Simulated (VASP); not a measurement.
# Te2Mo in VASP: single point with r2SCAN

Aim: the single point of Te2Mo with r2SCAN.

Everything below comes from runs of VASP 6.6.1. Logs are shortened: lines on timing, memory, paths and dates and some standing lists are left out, and cuts for length are marked.

### Step 1. The cell of the first run

The cell holds a slab with vacuum, 9 atoms: a = 17.882 Å, b = 3.560 Å, c = 9.904 Å, α = 100.35°, β = 100.31°, γ = 84.29°.

### Step 2. Single point, r2SCAN (the distance across one plane changed)

POSCAR reads:

```
Te2Mo
1.0
   -1.7801164070     -3.0832520603     17.5240578200
    1.7801164070     -3.0832520603      0.0000000000
    7.5469277983      6.4127221694      0.0866411552
Te Mo
6 3
Direct
    0.8970533075      0.2522191009      0.1622415093
    0.8954910131      0.9109952365      0.4782314862
    0.8939287188      0.5697713721      0.7942214631
    0.0978986591      0.5000630560      0.8587747711
    0.1010232478      0.1825107847      0.2267948173
    0.0994609534      0.8412869204      0.5427847942
   -0.0035655463      0.9819918355      0.7211681248
   -0.0004409576      0.6644395643      0.0891881710
   -0.0020032519      0.3232156999      0.4051781479
```

INCAR.step1 reads:

```
ALGO = Normal
EDIFF = 1E-4
ENCUT = 520
GGA = PE
ISMEAR = 0
ISYM = 0
KPAR = 4
LASPH = True
LCHARG = False
LREAL = False
LWAVE = True
NBANDS = 49
NELM = 80
PREC = Accurate
SIGMA = 0.05
```

INCAR.step2 reads:

```
ALGO = Normal
EDIFF = 1E-6
ENCUT = 520
ISIF = 2
ISMEAR = 0
ISTART = 1
ISYM = 0
KPAR = 4
LASPH = True
LCHARG = True
LMIXTAU = True
LREAL = False
LVHAR = True
LWAVE = False
METAGGA = R2SCAN
NBANDS = 49
NELM = 80
PREC = Accurate
SIGMA = 0.05
```

KPOINTS reads:

```
k-points
0
Gamma
  2 8 3
```

Potentials or basis: VASP PAW PBE potentials, release 64 (Te, Mo_sv).

On the command line:

```console
> cat potpaw_PBE.64/Te/POTCAR potpaw_PBE.64/Mo_sv/POTCAR > POTCAR
> cp INCAR.step1 INCAR
> mpirun -np 4 vasp_std > vasp.out
> cp INCAR.step2 INCAR
> mpirun -np 4 vasp_std > vasp.out
```

OUTCAR:

```text
EDIFF = 1E-6
   ENCUT = 520
   ISIF = 2
   ISMEAR = 0
   ISTART = 1
   ISYM = 0
   LASPH = True
   LREAL = False
   METAGGA = R2SCAN
   NELM = 80
   PREC = Accurate

 ion  position               nearest neighbor table
   1  0.897  0.252  0.162-   8 2.73   8 2.73   9 2.73   2 3.56   2 3.56   5 3.58
   2  0.895  0.911  0.478-   7 2.73   9 2.73   9 2.73   3 3.56   3 3.56   1 3.56   1 3.56   6 3.58

   3  0.894  0.570  0.794-   7 2.73   7 2.73   8 3.16   2 3.56   2 3.56   4 3.58
   4  0.098  0.500  0.859-   7 2.73   7 2.73   8 3.06   6 3.56   6 3.56   3 3.58
   5  0.101  0.183  0.227-   9 2.73   8 2.73   8 2.73   6 3.56   6 3.56   1 3.58
   6  0.099  0.841  0.543-   9 2.73   9 2.73   7 2.73   4 3.56   4 3.56   5 3.56   5 3.56   2 3.58

   7  0.996  0.982  0.721-   3 2.73   3 2.73   6 2.73   2 2.73   4 2.73   4 2.73
   8  1.000  0.664  0.089-   1 2.73   1 2.73   5 2.73   5 2.73   4 3.06   3 3.16
   9  0.998  0.323  0.405-   6 2.73   6 2.73   5 2.73   1 2.73   2 2.73   2 2.73

IMPORTANT INFORMATION: All symmetrisations will be switched off!
NOSYMM: (Re-)initialisation of all symmetry stuff for point group C_1.

----------------------------------------------------------------------------------------

                                     Primitive cell

  volume of cell :     608.7638

  direct lattice vectors                    reciprocal lattice vectors
    -1.780116407 -3.083252060 17.524057820    -0.000438818 -0.000253352  0.056975257
     1.780116407 -3.083252060  0.000000000     0.185037375 -0.217501495 -0.019471738
     7.546927798  6.412722169  0.086641155     0.088755425  0.051242969  0.018031781

  length of vectors
    17.882054137  3.560232814  9.903869522     0.056977511  0.286225225  0.104060139

  position of ions in fractional coordinates (direct lattice)
     0.897053308  0.252219101  0.162241509
     0.895491013  0.910995236  0.478231486
     0.893928719  0.569771372  0.794221463
     0.097898659  0.500063056  0.858774771
     0.101023248  0.182510785  0.226794817
     0.099460953  0.841286920  0.542784794
     0.996434454  0.981991835  0.721168125
     0.999559042  0.664439564  0.089188171
     0.997996748  0.323215700  0.405178148

  ion indices of the primitive-cell ions
   primitive index   ion index
                 1           1
                 2           2
                 3           3
                 4           4
                 5           5
                 6           6
                 7           7
                 8           8
                 9           9

----------------------------------------------------------------------------------------

 KPOINTS: k-points

Automatic generation of k-mesh.
 Grid dimensions read from file:
 generate k-points for:    2    8    3

 Generating k-lattice:

  Cartesian coordinates                     Fractional coordinates (reciprocal lattice)
    -0.000219409 -0.000126676  0.028487629     0.500000000  0.000000000  0.000000000
     0.023129672 -0.027187687 -0.002433967     0.000000000  0.125000000 -0.000000000
     0.029585142  0.017080990  0.006010594     0.000000000  0.000000000  0.333333333

  Length of vectors
     0.028488755  0.035778153  0.034686713

  Shift w.r.t. Gamma in fractional coordinates (k-lattice)
     0.000000000  0.000000000  0.000000000

 -----------------------------------------------------------------------------
|                                                                             |
|           W    W    AA    RRRRR   N    N  II  N    N   GGGG   !!!           |
|           W    W   A  A   R    R  NN   N  II  NN   N  G    G  !!!           |
|           W    W  A    A  R    R  N N  N  II  N N  N  G       !!!           |
|           W WW W  AAAAAA  RRRRR   N  N N  II  N  N N  G  GGG   !            |
|           WW  WW  A    A  R   R   N   NN  II  N   NN  G    G                |
|           W    W  A    A  R    R  N    N  II  N    N   GGGG   !!!           |
|                                                                             |
|     Your reciprocal lattice and k-lattice belong to different lattice       |
|     classes:                                                                |
|                                                                             |
|        The reciprocal lattice is base-centered monoclinic,                  |
|        whereas your k-lattice is triclinic.                                 |
|                                                                             |
|     Results are often still useful ...                                      |
|                                                                             |
 -----------------------------------------------------------------------------

 WARNING: IBZKPT: internal override: KBLOWUP is changed to .FALSE.
      ... skipping the blow-up phase ...

 Subroutine IBZKPT returns following result:
 ===========================================

 Found     26 irreducible k-points:

 Following reciprocal coordinates:
            Coordinates               Weight
  0.000000  0.000000  0.000000      1.000000
  0.500000  0.000000 -0.000000      1.000000
  0.000000  0.125000  0.000000      2.000000
  0.500000  0.125000 -0.000000      2.000000
  0.000000  0.250000  0.000000      2.000000
  0.500000  0.250000  0.000000      2.000000
[... 16 lines left out ...]
  0.000000 -0.250000  0.333333      2.000000
  0.500000 -0.250000  0.333333      2.000000
 [... further k-points ...]
   k-points           NKPTS =     26   k-points in BZ     NKDIM =     26   number of bands    NBANDS=     49
   number of dos      NEDOS =    301   number of ions     NIONS =      9
   total plane-waves  NPLWV = 313600
   dimension x,y,z NGX =   140 NGY =   28 NGZ =   80
   dimension x,y,z NGXF=   280 NGYF=   56 NGZF=  160
   ions per type =               6   3
   NGX,Y,Z   is equivalent  to a cutoff of  13.02, 13.07, 13.43 a.u.
   NGXF,Y,Z  is equivalent  to a cutoff of  26.03, 26.15, 26.86 a.u.
 SYSTEM =  unknown system
   PREC   = accura    normal or accurate (medium, high low for compatibility)
   ISTART =      1    job   : 0-new  1-cont  2-samecut
   ICHARG =      0    charge: 1-file 2-atom 10-const
   ISPIN  =      1    spin polarized calculation?
   LNONCOLLINEAR =      F non collinear calculations
   LSORBIT =      F    spin-orbit coupling
   LASPH  =      T    aspherical Exc in radial PAW
   ENCUT  =  520.0 eV  38.22 Ry    6.18 a.u.  33.25  6.62 18.41*2*pi/ulx,y,z
   NELM   =     80;   NELMIN=  2; NELMDL=  0     # of ELM steps
   EDIFF  = 0.1E-05   stopping-criterion for ELM
   LREAL  =      F    real-space projection
   EDIFFG = 0.1E-04   stopping-criterion for IOM
   NSW    =      0    number of steps for IOM
   IBRION =     -1    ionic relax: 0-MD 1-quasi-New 2-CG
   NFREE  =      0    steps in history (QN), initial steepest desc. (CG)
   ISIF   =      2    stress and relaxation
   ISYM   =      0    0-nonsym 1-usesym 2-fastsym
   POTIM  = 0.5000    time-step for ionic-motion
   TEBEG  =    0.0;   TEEND  =   0.0 temperature during run
   PSTRESS=    0.0 pullay stress
   NELECT =      78.0000    total number of electrons
   NUPDOWN=      -1.0000    fix difference up-down
   EMIN   =  10.00;   EMAX   =-10.00  energy-range for DOS
   EFERMI =   0.00;   METHOD = LEGACY
   ISMEAR =     0;   SIGMA  =   0.05  broadening in eV -4-tet -1-fermi 0-gaus
   EFERMI_NEDOS =   21; number of points for ismear=-14 and -15
   IALGO  =     38    algorithm
   IMIX   =      4    mixing-type and parameters
     AMIX     =   0.40;   BMIX     =  1.00
     AMIX_MAG =   1.60;   BMIX_MAG =  1.00
  volume/ion in A,a.u.               =      67.64       456.46
  Fermi-wavevector in a.u.,A,eV,Ry     =   0.825322  1.559632  9.267696  0.681156
  Thomas-Fermi vector in A             =   1.937161
   LORBIT       =      0    0 simple, 1 ext, 2 COOP (PROOUT), +10 PAW based schemes
   METAGGA = R2SCAN    functional components
   LHFCALC =     F    Hartree Fock is set to
   AEXX    =    0.0000 exact exchange contribution
   IVDW    =     0    specifies the selected vdW correction
   LEPSILON=     F    determine dielectric tensor
   LRPA    =     F    only Hartree local field effects (RPA)
 non-spin polarized calculation
 Gauss-broadening in eV      SIGMA  =   0.05
  energy-cutoff  :      520.00
  volume of cell :      608.76
 maximum number of plane-waves:     16466
 NGX is ok and might be reduce to   140

 number of electron      78.0000003 magnetization

 Free energy of the ion-electron system (eV)
  ---------------------------------------------------
  ext. energy  EPLUGINS =         0.00000000
  ---------------------------------------------------
  free energy    TOTEN  =      -232.50798562 eV

  energy without entropy =     -232.50798562  energy(sigma->0) =     -232.50798562

 E-fermi :  -0.0081     XC(G=0):  -4.6467

 val. band max:       -0.2828062881   @ k =   0.5000   0.3750   0.3333
 cond. band min:       0.5447045299   @ k =   0.5000   0.3750   0.3333
 fundamental gap:      0.8275108179
 Fermi energy:        -0.0080556088

 k-point     1 :       0.0000    0.0000    0.0000
  band No.  band energies     occupation
      1     -63.0445      2.00000
      2     -63.0221      2.00000
      3     -62.9521      2.00000
      4     -36.4653      2.00000
      5     -36.4622      2.00000
      6     -36.4243      2.00000
[... 41 lines left out ...]
     48       2.9842      0.00000
     49       3.0069      0.00000

 k-point     2 :       0.5000    0.0000   -0.0000
  band No.  band energies     occupation
      1     -63.0445      2.00000
      2     -63.0221      2.00000
      3     -62.9521      2.00000
      4     -36.4653      2.00000
      5     -36.4622      2.00000
      6     -36.4243      2.00000
[... 1136 lines left out ...]
 k-point    24 :       0.5000   -0.2500    0.3333
  band No.  band energies     occupation
      1     -63.0422      2.00000
      2     -63.0198      2.00000
      3     -62.9498      2.00000
      4     -36.4627      2.00000
      5     -36.4520      2.00000
      6     -36.4168      2.00000
[... 41 lines left out ...]
     48       2.1852      0.00000
     49       2.7932      0.00000

 [... further k-points ...]

------------------------ aborting loop because EDIFF is reached ----------------------------------------

  FORCE on cell =-STRESS in cart. coord.  units (eV):
  Direction    XX          YY          ZZ          XY          YZ          ZX
  --------------------------------------------------------------------------------------
  -------------------------------------------------------------------------------------
  Total       -6.1151083     -3.2406456     -1.9069163     -2.4881155     -0.1763103     -0.3048932
  in kB      -16.0940720     -8.5289059     -5.0187251     -6.5483566     -0.4640230     -0.8024344
  external PRESSURE =      -9.8805676 kB  Pullay stress =       0.0000000 kB

 VOLUME and BASIS-vectors are now :
 -----------------------------------------------------------------------------
  energy-cutoff  :      520.00
  volume of cell :      608.76
      direct lattice vectors                 reciprocal lattice vectors
    -1.780116407 -3.083252060 17.524057820    -0.000438818 -0.000253352  0.056975257
     1.780116407 -3.083252060  0.000000000     0.185037375 -0.217501495 -0.019471738
     7.546927798  6.412722169  0.086641155     0.088755425  0.051242969  0.018031781

 POSITION                                       TOTAL-FORCE (eV/Angst)
 -----------------------------------------------------------------------------------
      0.07655     -2.50309     15.73407        -0.378933     -0.218968      0.094307
      3.63678     -2.50309     15.73407         0.005975      0.003590     -0.050504
      5.41689      0.58017     15.73407         1.036062      0.597875      0.588013
      7.19701      3.66342      1.78999         1.015742      0.586111     -0.408880
      1.85666      0.58017      1.78999        -0.423201     -0.244530     -0.066771
      5.41689      0.58017      1.78999         0.005847      0.003460      0.068853
      5.41689     -1.47534     17.52406         0.103210      0.059776     -0.043014
      0.07655     -4.55859     17.52406        -1.366657     -0.788588     -0.155834
      1.85666     -1.47534     17.52406         0.001956      0.001273     -0.026170
 -----------------------------------------------------------------------------------
    total drift:                                0.000199      0.000603     -0.000676

  FREE ENERGIE OF THE ION-ELECTRON SYSTEM (eV)
  ---------------------------------------------------
  free  energy   TOTEN  =      -232.5079856197 eV

  energy  without entropy=     -232.5079856197  energy(sigma->0) =     -232.50798562
```

Wall time 47 min (4 MPI ranks of Oxide Virtual Turin-like, shared host); peak memory 1.1 GiB.

What came out:

| Item | Value |
| --- | --- |
| Free energy | -232.5080 eV |
| Largest force | 1.586 eV/Å |
| Band gap on the k mesh | 0.83 eV |

Forces on the atoms (eV/Å):
```
Te  -0.379 -0.219  0.094
Te   0.006  0.004 -0.051
Te   1.036  0.598  0.588
Te   1.016  0.586 -0.409
Te  -0.423 -0.245 -0.067
Te   0.006  0.003  0.069
Mo   0.103  0.060 -0.043
Mo  -1.367 -0.789 -0.156
Mo   0.002  0.001 -0.026
```

Levels at points of the mesh, in eV from the valence-band top:
```
           k point  band 37  band 38  band 39  band 40  band 41  band 42
(0.00, 0.00, 0.00)    -0.78    -0.61    -0.30     1.34     1.57     1.66
(0.50, 0.00, 0.00)    -0.78    -0.61    -0.30     1.34     1.57     1.66
(0.00, 0.50, 0.00)    -0.58    -0.53    -0.17     1.00     1.41     1.57
(0.50, 0.50, 0.00)    -0.58    -0.53    -0.17     1.00     1.41     1.57
```

Caveat: the cell differs from its parent crystal (the distance across one plane changed); there is no dipole correction, which matters where the two faces differ; the PAW data sets were made with another functional, which shifts forces and pressure a little; spin-orbit coupling is left out, which moves the levels of the heavy elements.
